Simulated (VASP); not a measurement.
# MgAl15N15 (a cell with a defect) in VASP: notebook, part 2 of 2

VASP 6.6.1. The steps go on from the part before.

## 4. Single point, PBE

File INCAR:

```
ALGO = Normal ; EDIFF = 1E-6
ENCUT = 520 ; GGA = PE
GGA_COMPAT = False ; ISIF = 2
ISMEAR = -1 ; LASPH = True
LCHARG = False ; LREAL = Auto
LWAVE = False ; NBANDS = 82
NELECT = 120.0 ; NELM = 120
PREC = Accurate ; SIGMA = 0.01
```

File KPOINTS:

```
k-points
0
Gamma
  1 1 1
```

File POSCAR:

```
MgAl15N15
1.0
    6.2595139100      0.0000000600      0.0000000000
   -3.1297570100      5.4208980300      0.0000000000
    0.0000000000      0.0000000000     10.0348065900
Al Mg N
15 1 15
Direct
    0.3368626742      0.1657711879      0.2423028415
    0.3382474333      0.1643310860      0.7533060353
    0.1676102950      0.3350013332      0.9986535742
    0.3368463727      0.6730197486      0.2425135816
    0.1657268118      0.8336534728      0.4970363753
    0.3383547546      0.6762897675      0.7531909614
    0.1647642365      0.8334880385      0.9963688389
    0.8295923894      0.1657574205      0.2425011169
    0.6689392311      0.3368970638      0.4970387250
    0.8262924353      0.1642625125      0.7531881628
    0.6691390037      0.3378690829      0.9963687276
    0.8344045209      0.6682268180      0.2444969001
    0.6687584393      0.8338344528      0.4970757164
    0.8343213134      0.6682840063      0.7485261936
    0.6690858246      0.8335243660      0.9963585255
    0.1679762577      0.3345724530      0.4969638579
    0.1677664264      0.3348462967      0.1932990103
    0.3339395743      0.1686908047      0.9426459965
    0.3459818126      0.1566109028      0.4325889342
    0.3456197630      0.6903420029      0.4329036019
    0.1658493366      0.8338259766      0.1875936825
    0.3339506139      0.6675289041      0.9425594466
    0.1653623991      0.8338478256      0.6908470567
    0.8121921315      0.1569608591      0.4328893660
    0.6688084892      0.3367833750      0.1875940989
    0.8350799609      0.1686648689      0.9425553688
    0.6687313978      0.3372510169      0.6908429309
    0.8344468203      0.6681720165      0.4420465678
    0.6687101439      0.8338953814      0.1876156380
    0.8343463832      0.6682870315      0.9390370956
    0.6688560855      0.8337663420      0.6908602782
```

Potentials or basis: VASP PAW PBE potentials, release 64 (Al, Mg, N).

Launch:

```
$ cat potpaw_PBE.64/Al/POTCAR potpaw_PBE.64/Mg/POTCAR potpaw_PBE.64/N/POTCAR > POTCAR
$ mpirun -np 1 vasp_gam > vasp.out
```

OUTCAR:

```text
EDIFF = 1E-6
   ENCUT = 520
   GGA = PE
   ISIF = 2
   ISMEAR = -1
   LASPH = True
   LREAL = Auto
   NELECT = 120.0
   NELM = 120
   PREC = Accurate

 ion  position               nearest neighbor table
   1  0.337  0.166  0.242-  21 1.88  25 1.88  17 1.90  19 1.91  11 3.06   7 3.06   3 3.06   8 3.08
                             4 3.08   9 3.13   5 3.13  12 3.13  12 3.13  16 3.14   4 3.18   8 3.18
   2  0.338  0.164  0.753-  23 1.90  27 1.90  18 1.90   7 3.03  11 3.03  10 3.06   6 3.06   3 3.08
                            14 3.13  14 3.13   5 3.14   9 3.14  16 3.17   6 3.20  10 3.20
   3  0.168  0.335  0.999-  22 1.89  26 1.89  18 1.89  17 1.95   1 3.06   8 3.06   4 3.06   2 3.08
                             6 3.08  10 3.08  11 3.13   7 3.13  15 3.13  15 3.13   7 3.13  11 3.13
   4  0.337  0.673  0.243-  21 1.88  29 1.88  17 1.90  20 1.91   3 3.06  15 3.06   7 3.06   8 3.08
                             1 3.08   5 3.12  13 3.12  12 3.13  12 3.13  16 3.14   1 3.18   8 3.18
   5  0.166  0.834  0.497-  20 1.87  19 1.87  28 1.88  23 1.94  14 3.10  12 3.11   9 3.11  13 3.11
                             4 3.12   1 3.13  16 3.13  16 3.13   6 3.13   2 3.14  13 3.15   9 3.15
   6  0.338  0.676  0.753-  31 1.90  23 1.90  22 1.90  15 3.03   7 3.03  10 3.05   2 3.06   3 3.08
                            14 3.13  14 3.13   5 3.13  13 3.13  16 3.17   2 3.20  10 3.21
   7  0.165  0.833  0.996-  30 1.88  22 1.90  18 1.90  21 1.92   2 3.03   6 3.03   1 3.06   4 3.06
                            14 3.06  12 3.07  11 3.10  15 3.10   3 3.13   3 3.13  15 3.16  11 3.16
   8  0.830  0.166  0.243-  25 1.88  29 1.88  17 1.90  24 1.91   3 3.06  15 3.06  11 3.06   1 3.08
                             4 3.08   9 3.12  13 3.12  12 3.13  12 3.13  16 3.14   4 3.18   1 3.18
   9  0.669  0.337  0.497-  24 1.87  19 1.87  28 1.88  27 1.94  14 3.10  12 3.11   5 3.11  13 3.11
[... 16 lines left out ...]
  18  0.334  0.169  0.943-   3 1.89  11 1.90   7 1.90   2 1.90
  19  0.346  0.157  0.433-   5 1.87   9 1.87   1 1.91  16 2.03
  20  0.346  0.690  0.433-  13 1.87   5 1.87   4 1.91  16 2.03
  21  0.166  0.834  0.188-   4 1.88   1 1.88  12 1.89   7 1.92
  22  0.334  0.668  0.943-   3 1.89  15 1.90   7 1.90   6 1.90
  23  0.165  0.834  0.691-  14 1.89   6 1.90   2 1.90   5 1.94
  24  0.812  0.157  0.433-  13 1.87   9 1.87   8 1.91  16 2.03
  25  0.669  0.337  0.188-   8 1.88   1 1.88  12 1.89  11 1.92
  26  0.835  0.169  0.943-   3 1.89  15 1.90  11 1.90  10 1.90
  27  0.669  0.337  0.691-  14 1.89  10 1.90   2 1.90   9 1.94
  28  0.834  0.668  0.442-   9 1.88   5 1.88  13 1.88  12 1.98
  29  0.669  0.834  0.188-   8 1.88   4 1.88  12 1.88  15 1.92
  30  0.834  0.668  0.939-   7 1.88  11 1.88  15 1.88  14 1.91
  31  0.669  0.834  0.691-  14 1.89  10 1.90   6 1.90  13 1.94
[... 210 lines left out ...]

 Free energy of the ion-electron system (eV)
  ---------------------------------------------------
  ext. energy  EPLUGINS =         0.00000000
  ---------------------------------------------------
  free energy    TOTEN  =      -226.99413848 eV

  energy without entropy =     -226.95648694  energy(sigma->0) =     -226.97531271

 E-fermi :   5.6611     XC(G=0): -10.5732

 val. band max:        5.6562300078   @ k =   0.0000   0.0000   0.0000
 cond. band min:       9.9626430644   @ k =   0.0000   0.0000   0.0000
 fundamental gap:      4.3064130566
 Fermi energy:         5.6610593134

 k-point     1 :       0.0000    0.0000    0.0000
  band No.  band energies     occupation
      1      -9.2304      2.00000
      2      -8.4083      2.00000
      3      -8.3843      2.00000
      4      -7.5007      2.00000
      5      -7.4998      2.00000
      6      -7.2414      2.00000
[... 64 lines left out ...]
     71      11.6171      0.00000
     72      11.6514      0.00000
 [bands above 72 left out]

------------------------ aborting loop because EDIFF is reached ----------------------------------------

  FORCE on cell =-STRESS in cart. coord.  units (eV):
  Direction    XX          YY          ZZ          XY          YZ          ZX
  --------------------------------------------------------------------------------------
  -------------------------------------------------------------------------------------
  Total       -4.8948778     -4.8523916    -28.6351713      0.0277651     -0.0269239      0.0481196
  in kB      -23.0319960    -22.8320848   -134.7378185      0.1306439     -0.1266855      0.2264185
  external PRESSURE =     -60.2006331 kB  Pullay stress =       0.0000000 kB

 VOLUME and BASIS-vectors are now :
 -----------------------------------------------------------------------------
  energy-cutoff  :      520.00
  volume of cell :      340.50
      direct lattice vectors                 reciprocal lattice vectors
     6.259513910  0.000000060  0.000000000     0.159756813  0.092235641  0.000000000
    -3.129757010  5.420898030  0.000000000    -0.000000002  0.184471279  0.000000000
     0.000000000  0.000000000 10.034806590     0.000000000  0.000000000  0.099653141

 POSITION                                       TOTAL-FORCE (eV/Angst)
 -----------------------------------------------------------------------------------
      1.58977      0.89863      2.43146         0.003136     -0.000498     -0.000349
      1.60295      0.89082      7.55928         0.016955     -0.009901     -0.004800
      0.00069      1.81601     10.02130         0.003098     -0.000136      0.011391
      0.00211      3.64837      2.43358         0.001642     -0.000102     -0.001184
     -1.57176      4.51915      4.98766        -0.022054     -0.008570      0.028539
      0.00131      3.66610      7.55813        -0.003488      0.012717     -0.001192
[... 23 lines left out ...]
      3.13103      3.62272      9.42306        -0.001165      0.000206     -0.005154
      1.57723      4.51976      6.93265         0.007759     -0.005254     -0.018485
 -----------------------------------------------------------------------------------
    total drift:                               -0.000447      0.011817     -0.000524

  FREE ENERGIE OF THE ION-ELECTRON SYSTEM (eV)
  ---------------------------------------------------
  free  energy   TOTEN  =      -226.9941384757 eV

  energy  without entropy=     -226.9564869395  energy(sigma->0) =     -226.97531271
```

stdout:

```text
POSCAR found type information on POSCAR AlMgN
 POSCAR found :  3 types and      31 ions
 scaLAPACK will be used
 LDA part: xc-table for (Slater+PW92), standard interpolation
 POSCAR, INCAR and KPOINTS ok, starting setup
 FFT: planning ... GRIDC
 FFT: planning ... GRID_SOFT
 FFT: planning ... GRID
 WAVECAR not read
 entering main loop
 the old and the new charge density differ
 old charge density:   122.00000 new  120.00000
    0.350E+01
```

Wall time 2.1 min (1 thread of Intel Xeon Platinum 8259CL at 2.50GHz (Skylake/Cascade Lake), shared host); peak memory 0.42 GiB.

Results:

- Free energy: -226.9941 eV
- Largest force: 0.037 eV/Å

Forces on the atoms (eV/Å):
```
Al   0.003  0.000  0.000
Al   0.017 -0.010 -0.005
Al   0.003  0.000  0.011
Al   0.002  0.000 -0.001
Al  -0.022 -0.009  0.029
Al  -0.003  0.013 -0.001
Al  -0.004 -0.002  0.004
Al  -0.001  0.003 -0.001
Al   0.000  0.022  0.027
Al  -0.012 -0.007  0.000
Al   0.001  0.004  0.004
Al   0.004 -0.002  0.016
Al   0.023 -0.011  0.027
Al   0.004  0.000 -0.001
Al   0.007 -0.003  0.006
Mg  -0.001  0.000  0.005
N   -0.002  0.001 -0.004
N   -0.007  0.003  0.001
N   -0.005  0.003 -0.004
N   -0.001  0.000 -0.010
N    0.001  0.002 -0.006
N    0.000 -0.006 -0.001
N   -0.010 -0.008 -0.018
N    0.001 -0.001 -0.009
N   -0.002 -0.003 -0.007
N    0.005  0.002  0.000
N    0.002  0.011 -0.018
N   -0.001  0.000 -0.013
N   -0.006  0.003 -0.006
N   -0.001  0.000 -0.005
N    0.008 -0.005 -0.018
```

Caveat: the k points lie up to 1.16 Å⁻¹ apart; the cell carries a net charge on a neutralising background, which shifts energy and pressure; the cell is charged against a uniform background, so pressure and absolute levels hang on convention.
